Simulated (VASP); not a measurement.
# Pd (P6/mmm) in VASP: notebook

Pd is run at these levels: RPBE; tasks: single point.

All numbers are computed with VASP 6.6.1; they aren't measurements. Logs are shortened: lines on timing, memory, paths and dates and some standing lists are left out, and cuts for length are marked.

**1. The cell of the first run**

Symmetry: P6/mmm, No. 191, hexagonal system. Conventional cell: a = 4.489 Å, b = 4.489 Å, c = 2.662 Å, α = 90.00°, β = 90.00°, γ = 120.00°. Pd (site symmetry 6/mmm) has 14 Pd at 2.66 to 2.91 Å within 3.5 Å. Within 3.4 Å of Pd (site symmetry -6m2) lie 11 Pd at 2.59 to 2.91 Å.

This isn't the form of Pd at room conditions, which is fcc.

**2. Single point, RPBE, collinear spin (15.49 Å³/atom)**

INCAR

```
PREC     = Accurate       # precision mode
ENCUT    = 500            # plane-wave cutoff, eV
EDIFF    = 1E-6           # SCF threshold, eV
ISMEAR   = -1             # smearing method
SIGMA    = 0.05           # smearing width, eV
LREAL    = False          # projectors in reciprocal space
LASPH    = True           # aspherical terms in the spheres
NELM     = 200            # most SCF steps
ALGO     = Normal         # electronic algorithm
ISIF     = 2              # what is computed and relaxed
LWAVE    = False          # write WAVECAR
LCHARG   = False          # write CHGCAR
ISPIN    = 2              # spin polarisation
MAGMOM   = 0.5 0.5 0.5    # initial moments
LORBIT   = 11             # projections on sites
LMAXMIX  = 4              # l up to which the mixer works
GGA      = RP             # functional
NBANDS   = 26             # bands
GGA_COMPAT= False
```

KPOINTS

```
Automatic mesh
0
Gamma
  9 9 13
```

POSCAR

```
Pd
1.0
    4.4890446562      0.0000000000      0.0000000000
   -2.2445223281      3.8876267110      0.0000000000
    0.0000000000      0.0000000000      2.6624941325
Pd
3
Direct
    1.0000000000      1.0000000000      0.0000000000
    0.3333333333      0.6666666667      0.5000000000
    0.6666666667      0.3333333333      0.5000000000
```

Potentials or basis: VASP PAW PBE potentials, release 64 (Pd).

Started as:

```
$ cat potpaw_PBE.64/Pd/POTCAR > POTCAR
$ mpirun -np 1 vasp_std > vasp.out
```

OUTCAR:

```text
PREC = Accurate
   ENCUT = 500
   EDIFF = 1E-6
   ISMEAR = -1
   LREAL = False
   LASPH = True
   NELM = 200
   ISIF = 2
   ISPIN = 2
   LORBIT = 11
   GGA = RP

 ion  position               nearest neighbor table
   1  0.000  0.000  0.000-   2 2.91   3 2.91   2 2.91   3 2.91   3 2.91   3 2.91   2 2.91   2 2.91
                             3 2.91   3 2.91   2 2.91   2 2.91
   2  0.333  0.667  0.500-   3 2.59   3 2.59   3 2.59   1 2.91   1 2.91   1 2.91   1 2.91   1 2.91
                             1 2.91
   3  0.667  0.333  0.500-   2 2.59   2 2.59   2 2.59   1 2.91   1 2.91   1 2.91   1 2.91   1 2.91
                             1 2.91

  LATTYP: Found a hexagonal cell.
 ALAT       =     4.4890446562
 C/A-ratio  =     0.5931092997

  Lattice vectors:

 A1 = (   4.4890446562,   0.0000000000,   0.0000000000)
 A2 = (  -2.2445223281,   3.8876267110,   0.0000000000)
 A3 = (   0.0000000000,   0.0000000000,   2.6624941325)

Analysis of symmetry for initial positions (statically):
=====================================================================
 Subroutine PRICEL returns:
 Original cell was already a primitive cell.

 Routine SETGRP: Setting up the symmetry group for a
 hexagonal supercell.

 Subroutine GETGRP returns: Found 24 space group operations
 (whereof 24 operations were pure point group operations)
 out of a pool of 24 trial point group operations.

The static configuration has the point symmetry D_6h.

Analysis of symmetry for dynamics (positions and initial velocities):
=====================================================================
 Subroutine PRICEL returns:
 Original cell was already a primitive cell.

 Routine SETGRP: Setting up the symmetry group for a
 hexagonal supercell.

 Subroutine GETGRP returns: Found 24 space group operations
 (whereof 24 operations were pure point group operations)
 out of a pool of 24 trial point group operations.

The dynamic configuration has the point symmetry D_6h.

Analysis of structural, dynamic, and magnetic symmetry:
=====================================================================
 Subroutine PRICEL returns:
 Original cell was already a primitive cell.

 Routine SETGRP: Setting up the symmetry group for a
 hexagonal supercell.

 Subroutine GETGRP returns: Found 24 space group operations
 (whereof 24 operations were pure point group operations)
 out of a pool of 24 trial point group operations.

The overall configuration has the point symmetry D_6h.

 Subroutine INISYM returns: Found 24 space group operations
 (whereof 24 operations are pure point group operations),
 and found     1 'primitive' translations

----------------------------------------------------------------------------------------

                                     Primitive cell

  volume of cell :      46.4651

  direct lattice vectors                    reciprocal lattice vectors
     4.489044656  0.000000000  0.000000000     0.222764547  0.128613171  0.000000000
    -2.244522328  3.887626711  0.000000000     0.000000000  0.257226343  0.000000000
     0.000000000  0.000000000  2.662494132     0.000000000  0.000000000  0.375587682

  length of vectors
     4.489044656  4.489044656  2.662494132     0.257226343  0.257226343  0.375587682

  position of ions in fractional coordinates (direct lattice)
     0.000000000  0.000000000  0.000000000
     0.333333333  0.666666667  0.500000000
     0.666666667  0.333333333  0.500000000

  ion indices of the primitive-cell ions
   primitive index   ion index
                 1           1
                 2           2
                 3           3

----------------------------------------------------------------------------------------

 KPOINTS: Automatic mesh

Automatic generation of k-mesh.
 Grid dimensions read from file:
 generate k-points for:    9    9   13

 Generating k-lattice:

  Cartesian coordinates                     Fractional coordinates (reciprocal lattice)
     0.024751616  0.014290352  0.000000000     0.111111111  0.000000000  0.000000000
     0.000000000  0.028580705  0.000000000     0.000000000  0.111111111  0.000000000
     0.000000000  0.000000000  0.028891360     0.000000000  0.000000000  0.076923077

  Length of vectors
     0.028580705  0.028580705  0.028891360

  Shift w.r.t. Gamma in fractional coordinates (k-lattice)
     0.000000000  0.000000000  0.000000000

 Subroutine IBZKPT returns following result:
 ===========================================

 Found     84 irreducible k-points:

 Following reciprocal coordinates:
            Coordinates               Weight
  0.000000  0.000000  0.000000      1.000000
  0.111111 -0.000000  0.000000      6.000000
  0.222222  0.000000  0.000000      6.000000
  0.333333  0.000000  0.000000      6.000000
  0.444444  0.000000  0.000000      6.000000
  0.111111  0.111111  0.000000      6.000000
[... 16 lines left out ...]
  0.333333  0.222222  0.076923     24.000000
  0.333333  0.333333  0.076923      4.000000
 [... further k-points ...]
   k-points           NKPTS =     84   k-points in BZ     NKDIM =     84   number of bands    NBANDS=     26
   number of dos      NEDOS =    301   number of ions     NIONS =      3
   total plane-waves  NPLWV =  25920
   dimension x,y,z NGX =    36 NGY =   36 NGZ =   20
   dimension x,y,z NGXF=    72 NGYF=   72 NGZF=   40
   ions per type =               3
   NGX,Y,Z   is equivalent  to a cutoff of  13.33, 13.33, 12.49 a.u.
   NGXF,Y,Z  is equivalent  to a cutoff of  26.66, 26.66, 24.98 a.u.
 SYSTEM =  unknown system
   PREC   = accura    normal or accurate (medium, high low for compatibility)
   ISTART =      0    job   : 0-new  1-cont  2-samecut
   ICHARG =      2    charge: 1-file 2-atom 10-const
   ISPIN  =      2    spin polarized calculation?
   LNONCOLLINEAR =      F non collinear calculations
   LSORBIT =      F    spin-orbit coupling
   LASPH  =      T    aspherical Exc in radial PAW
   ENCUT  =  500.0 eV  36.75 Ry    6.06 a.u.   8.18  8.18  4.85*2*pi/ulx,y,z
   NELM   =    200;   NELMIN=  2; NELMDL= -5     # of ELM steps
   EDIFF  = 0.1E-05   stopping-criterion for ELM
   LREAL  =      F    real-space projection
   EDIFFG = 0.1E-04   stopping-criterion for IOM
   NSW    =      0    number of steps for IOM
   IBRION =     -1    ionic relax: 0-MD 1-quasi-New 2-CG
   NFREE  =      0    steps in history (QN), initial steepest desc. (CG)
   ISIF   =      2    stress and relaxation
   ISYM   =      2    0-nonsym 1-usesym 2-fastsym
   POTIM  = 0.5000    time-step for ionic-motion
   TEBEG  =    0.0;   TEEND  =   0.0 temperature during run
   PSTRESS=    0.0 pullay stress
   NELECT =      30.0000    total number of electrons
   NUPDOWN=      -1.0000    fix difference up-down
   EMIN   =  10.00;   EMAX   =-10.00  energy-range for DOS
   EFERMI =   0.00;   METHOD = LEGACY
   ISMEAR =    -1;   SIGMA  =   0.05  broadening in eV -4-tet -1-fermi 0-gaus
   EFERMI_NEDOS =   21; number of points for ismear=-14 and -15
   IALGO  =     38    algorithm
   IMIX   =      4    mixing-type and parameters
     AMIX     =   0.40;   BMIX     =  1.00
     AMIX_MAG =   1.60;   BMIX_MAG =  1.00
  volume/ion in A,a.u.               =      15.49       104.52
  Fermi-wavevector in a.u.,A,eV,Ry     =   1.414945  2.673858 27.239804  2.002069
  Thomas-Fermi vector in A             =   2.536435
   LORBIT       =     11    0 simple, 1 ext, 2 COOP (PROOUT), +10 PAW based schemes
   GGA     = RP    functional components
   LHFCALC =     F    Hartree Fock is set to
   AEXX    =    0.0000 exact exchange contribution
   IVDW    =     0    specifies the selected vdW correction
   LEPSILON=     F    determine dielectric tensor
   LRPA    =     F    only Hartree local field effects (RPA)
 spin polarized calculation
  energy-cutoff  :      500.00
  volume of cell :       46.47
 maximum number of plane-waves:      1194
 NGX is ok and might be reduce to    36

 number of electron      29.9999982 magnetization       0.3378827

 Free energy of the ion-electron system (eV)
  ---------------------------------------------------
  ext. energy  EPLUGINS =         0.00000000
  ---------------------------------------------------
  free energy    TOTEN  =       -13.57231349 eV

  energy without entropy =      -13.51603718  energy(sigma->0) =      -13.54417533

 E-fermi :   9.0972     XC(G=0): -12.7573

 val. band max:        9.0949058945   @ k =   0.3333   0.0000   0.3846
 cond. band min:       9.1024678751   @ k =   0.1111  -0.0000   0.0769
 fundamental gap:      0.0075619806
 Fermi energy:         9.0971872500

 spin component 1

 k-point     1 :       0.0000    0.0000    0.0000
  band No.  band energies     occupation
      1       2.3785      1.00000
      2       4.2096      1.00000
      3       5.6314      1.00000
      4       6.0015      1.00000
      5       6.0379      1.00000
      6       6.0379      1.00000
[... 18 lines left out ...]
     25      29.3511      0.00000
     26      29.3511      0.00000
[... 644 lines left out ...]
      4       5.3397      1.00000
      5       5.3397      1.00000
      6       5.7573      1.00000
[... 18 lines left out ...]
     25      27.1977      0.00000
     26      28.0883      0.00000

 [... further k-points ...]

 spin component 2

 k-point     1 :       0.0000    0.0000    0.0000
  band No.  band energies     occupation
      1       2.3824      1.00000
      2       4.2813      1.00000
      3       5.7101      1.00000
      4       6.0876      1.00000
      5       6.1026      1.00000
      6       6.1026      1.00000
[... 18 lines left out ...]
     25      29.3458      0.00000
     26      29.3458      0.00000
[... 644 lines left out ...]
      4       5.4226      1.00000
      5       5.4226      1.00000
      6       5.8393      1.00000
[... 18 lines left out ...]
     25      27.2107      0.00000
     26      28.1045      0.00000

 [... further k-points ...]

------------------------ aborting loop because EDIFF is reached ----------------------------------------

  FORCE on cell =-STRESS in cart. coord.  units (eV):
  Direction    XX          YY          ZZ          XY          YZ          ZX
  --------------------------------------------------------------------------------------
  -------------------------------------------------------------------------------------
  Total        1.7602865      1.7602865      1.9509893      0.0000000      0.0000000      0.0000000
  in kB       60.6969398     60.6969398     67.2726161      0.0000000      0.0000000      0.0000000
  external PRESSURE =      62.8888319 kB  Pullay stress =       0.0000000 kB

 VOLUME and BASIS-vectors are now :
 -----------------------------------------------------------------------------
  energy-cutoff  :      500.00
  volume of cell :       46.47
      direct lattice vectors                 reciprocal lattice vectors
     4.489044656  0.000000000  0.000000000     0.222764547  0.128613171  0.000000000
    -2.244522328  3.887626711  0.000000000     0.000000000  0.257226343  0.000000000
     0.000000000  0.000000000  2.662494132     0.000000000  0.000000000  0.375587682

 POSITION                                       TOTAL-FORCE (eV/Angst)
 -----------------------------------------------------------------------------------
      0.00000      0.00000      0.00000        -0.000000      0.000000      0.000000
     -0.00000      2.59175      1.33125         0.000000      0.000000     -0.000000
      2.24452      1.29588      1.33125        -0.000000     -0.000000      0.000000
 -----------------------------------------------------------------------------------
    total drift:                                0.000000      0.000000     -0.000000

  FREE ENERGIE OF THE ION-ELECTRON SYSTEM (eV)
  ---------------------------------------------------
  free  energy   TOTEN  =       -13.5723134858 eV

  energy  without entropy=      -13.5160371788  energy(sigma->0) =      -13.54417533

 total charge

# of ion       s       p       d       tot
------------------------------------------
    1        0.449   0.398   8.477   9.324
    2        0.489   0.440   8.483   9.412
    3        0.489   0.440   8.483   9.412
--------------------------------------------------
tot          1.427   1.278  25.443  28.148

 magnetization (x)

# of ion       s       p       d       tot
------------------------------------------
    1       -0.000  -0.003   0.115   0.112
    2       -0.001  -0.002   0.116   0.113
    3       -0.001  -0.002   0.116   0.113
--------------------------------------------------
tot         -0.003  -0.006   0.347   0.338
```

Run time: 4.1 min. Hardware: 1 thread of Oxide Virtual Turin-like, shared host; peak memory 0.24 GiB.

Results:

| Quantity | Value |
| --- | --- |
| Free energy | -13.5723 eV |
| Pressure | 6.3 GPa |
| Net moment | 0.34 μB per cell |
| Site moments | Pd +0.11 μB |
| Valence electrons inside the program's atomic spheres | Pd 9.32, 9.41 (each value once) |

Levels at points of the mesh, in eV from the Fermi level:
Spin up:
```tsv
k point	band 12	band 13	band 14	band 15	band 16	band 17	band 18	band 19
(0.00, 0.00, 0.00)	-1.50	-1.38	-1.38	0.09	0.09	7.33	7.33	7.34
```
Spin down:
```tsv
k point	band 11	band 12	band 13	band 14	band 15	band 16	band 17	band 18	band 19	band 20
(0.00, 0.00, 0.00)	-1.43	-1.43	-1.30	-1.30	0.17	0.17	7.36	7.36	7.37	7.37
```

Caveat: the cell stands under pressure; a moment this small can come from the mesh or the smearing; the PAW data sets were made with another functional, which shifts forces and pressure a little.

**3. Single point, RPBE, collinear spin (16.13 Å³/atom)**

This run uses another cell than the first one, of 16.13 Å³/atom.

INCAR

```
ALGO = Normal
EDIFF = 1E-6
ENCUT = 500
GGA = RP
GGA_COMPAT = F
ISIF = 2
ISMEAR = -1
ISPIN = 2
LASPH = T
LCHARG = F
LMAXMIX = 4
LORBIT = 11
LREAL = F
LWAVE = F
MAGMOM = 0.5 0.5 0.5
NBANDS = 26
NELM = 200
PREC = Accurate
SIGMA = 0.05
```

KPOINTS

```
k-points
0
Gamma
  9 9 13
```

POSCAR

```
Pd
1.0
    4.5505460611      0.0000000000      0.0000000000
   -2.2752730306      3.9408884900      0.0000000000
    0.0000000000      0.0000000000      2.6989711876
Pd
3
Direct
    1.0000000000      1.0000000000      0.0000000000
    0.3333333333      0.6666666667      0.5000000000
    0.6666666667      0.3333333333      0.5000000000
```

Potentials or basis: VASP PAW PBE potentials, release 64 (Pd).

Started as:

```
$ cat potpaw_PBE.64/Pd/POTCAR > POTCAR
$ mpirun -np 1 vasp_std > vasp.out
```

Run time: 4.8 min. Hardware: 1 thread of Oxide Virtual Turin-like, shared host; peak memory 0.24 GiB.

The run converged. Its results:

- Free energy: -13.6089 eV
- Pressure: 0.0 GPa
- Net moment: 0.50 μB per cell
- Site moments: Pd +0.17 μB
- Valence electrons inside the program's atomic spheres: Pd 9.26, 9.34 (each value once)

Stress tensor (GPa, compression positive):
```
-0.25  0.00  0.00
 0.00 -0.25  0.00
 0.00  0.00  0.41
```

Levels at points of the mesh, in eV from the Fermi level:
Spin up:
| k point | band 13 | band 14 | band 15 | band 16 | band 17 | band 18 | band 19 | band 20 |
| --- | --- | --- | --- | --- | --- | --- | --- | --- |
| (0.00, 0.00, 0.00) | -1.32 | -1.32 | 0.05 | 0.05 | 7.12 | 7.12 | 7.14 | 7.14 |
Spin down:
| k point | band 13 | band 14 | band 15 | band 16 | band 17 | band 18 |
| --- | --- | --- | --- | --- | --- | --- |
| (0.00, 0.00, 0.00) | -1.20 | -1.20 | 0.17 | 0.17 | 7.17 | 7.17 |

Caveat: a moment this small can come from the mesh or the smearing; the PAW data sets were made with another functional, which shifts forces and pressure a little.

**4. Single point, RPBE, collinear spin (18.07 Å³/atom)**

This run uses another cell than the first one, of 18.07 Å³/atom.

INCAR

```
PREC = Accurate
ENCUT = 500
EDIFF = 1E-6
ISMEAR = -1
SIGMA = 0.05
LREAL = False
LASPH = True
NELM = 200
ALGO = Normal
ISIF = 2
LWAVE = False
LCHARG = False
ISPIN = 2
MAGMOM = 0.5 0.5 0.5
LORBIT = 11
LMAXMIX = 4
GGA = RP
NBANDS = 26
GGA_COMPAT = False
```

KPOINTS

```
Automatic mesh
0
Gamma
  9 9 13
```

POSCAR

```
Pd
1.0
    4.7257367164      0.0000000000      0.0000000000
   -2.3628683583      4.0926080480      0.0000000000
    0.0000000000      0.0000000000      2.8028783945
Pd
3
Direct
    1.0000000000      1.0000000000      0.0000000000
    0.3333333333      0.6666666667      0.5000000000
    0.6666666667      0.3333333333      0.5000000000
```

Started as:

```
$ cat potpaw_PBE.64/Pd/POTCAR > POTCAR
$ mpirun -np 1 vasp_std > vasp.out
```

Wall time 5 min (1 thread of Oxide Virtual Turin-like, shared host); peak memory 0.25 GiB.

Results (log left out):

| Property | Result |
| --- | --- |
| Free energy | -13.3754 eV |
| Pressure | -11.4 GPa |
| Net moment | 0.69 μB per cell |
| Site moments | Pd +0.25, +0.22 (each value once) μB |
| Valence electrons inside the program's atomic spheres | Pd 9.10, 9.16 (each value once) |

Stress tensor (GPa, compression positive):
```
-11.52   0.00   0.00
  0.00 -11.52   0.00
  0.00   0.00 -11.09
```

Levels at points of the mesh, in eV from the Fermi level:
Spin up:
| k point | band 12 | band 13 | band 14 | band 15 | band 16 | band 17 | band 18 | band 19 | band 20 | band 21 |
| --- | --- | --- | --- | --- | --- | --- | --- | --- | --- | --- |
| (0.00, 0.00, 0.00) | -1.24 | -1.14 | -1.14 | -0.02 | -0.02 | 6.62 | 6.62 | 6.63 | 6.63 | 6.95 |
Spin down:
| k point | band 11 | band 12 | band 13 | band 14 | band 15 | band 16 | band 17 | band 18 | band 19 | band 20 |
| --- | --- | --- | --- | --- | --- | --- | --- | --- | --- | --- |
| (0.00, 0.00, 0.00) | -1.10 | -1.10 | -0.97 | -0.97 | 0.14 | 0.14 | 6.67 | 6.67 | 6.68 | 6.68 |

Caveat: the cell stands under tension; a moment this small can come from the mesh or the smearing; the PAW data sets were made with another functional, which shifts forces and pressure a little.

**5. The runs side by side**

| cell | gap on the mesh (eV) | pressure (GPa) | moment (μB) |
| --- | --- | --- | --- |
| a = 4.489, b = 4.489, c = 2.662 Å, angles 90.0, 90.0, 120.0°, 3 atoms | none | 6.3 | 0.34 |
| a = 4.551, b = 4.551, c = 2.699 Å, angles 90.0, 90.0, 120.0°, 3 atoms | none | 0.0 | 0.50 |
| a = 4.726, b = 4.726, c = 2.803 Å, angles 90.0, 90.0, 120.0°, 3 atoms | none | -11.4 | 0.69 |

Alike in all rows: task single point; level RPBE; potentials or basis VASP PAW PBE potentials, release 64 (Pd); spin collinear; k mesh 9 × 9 × 13; cutoff (eV) 500; smearing fermi-dirac 0.05 eV.

Caveats: a moment this small can come from the mesh or the smearing; the PAW data sets were made with another functional, which shifts forces and pressure a little; the cell stands under pressure (at least some runs); the cell stands under tension (at least some runs).

Absolute energies hang on the potentials; compare differences alone.
